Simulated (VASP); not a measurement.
Write the native input for VASP 6.6.1 that does the following.

```yaml
Task: single point
Functional: LDA
Potentials_or_basis: VASP PAW LDA potentials, release 64 (Mn_pv, Se)
Cutoff: 520 eV
k_mesh: 11 × 11 × 11
Occupations: fermi-dirac, width 0.1 eV
Spin: collinear spin, ferromagnetic start
Starting_moments: "[4.0, 0.0] μB"
Dipole_correction: no
Further_INCAR_settings: ALGO = Normal; EDIFF = 1e-06; NBANDS = 20
```

The structure of MnSe lies in POSCAR:

```
MnSe
1.0
    0.0000000000      2.7200000000      2.7200000000
    2.7200000000      0.0000000000      2.7200000000
    2.7200000000      2.7200000000      0.0000000000
Mn Se
1 1
Direct
    0.0000000000      0.0000000000      0.0000000000
    0.5000000000      0.5000000000      0.5000000000
```

These files were run (other wordings do the same):

INCAR

```
PREC = Accurate ; ENCUT = 520
EDIFF = 1E-6 ; ISMEAR = -1
SIGMA = 0.1 ; LREAL = False
LASPH = True ; NELM = 150
ALGO = Normal ; ISIF = 2
LWAVE = False ; LCHARG = False
ISPIN = 2 ; MAGMOM = 4 0
LORBIT = 11 ; LMAXMIX = 4
GGA = CA ; NBANDS = 20
```

KPOINTS

```
Automatic mesh
0
Gamma
  11 11 11
```

Potentials or basis: VASP PAW LDA potentials, release 64 (Mn_pv, Se).

The run is started by

```bash
$ cat potpaw_LDA.64/Mn_pv/POTCAR potpaw_LDA.64/Se/POTCAR > POTCAR
$ mpirun -np 1 vasp_std > vasp.out
```

It gave:

```json
{
  "Pressure": "-9.7 GPa",
  "Net moment": "4.47 μB per cell",
  "Site moments": "Mn +4.05; Se +0.08 μB",
  "Valence electrons inside the program's atomic spheres": "Mn 11.35; Se 3.85"
}
```

Caveat: the cell stands under tension; a cell with one magnetic atom can't hold antiferromagnetic order, which such compounds often take.

Wall time 51 s on 1 thread of Intel(R) Xeon(R) Platinum 8559C (Emerald Rapids), on a shared host, peak memory 0.2 GiB.
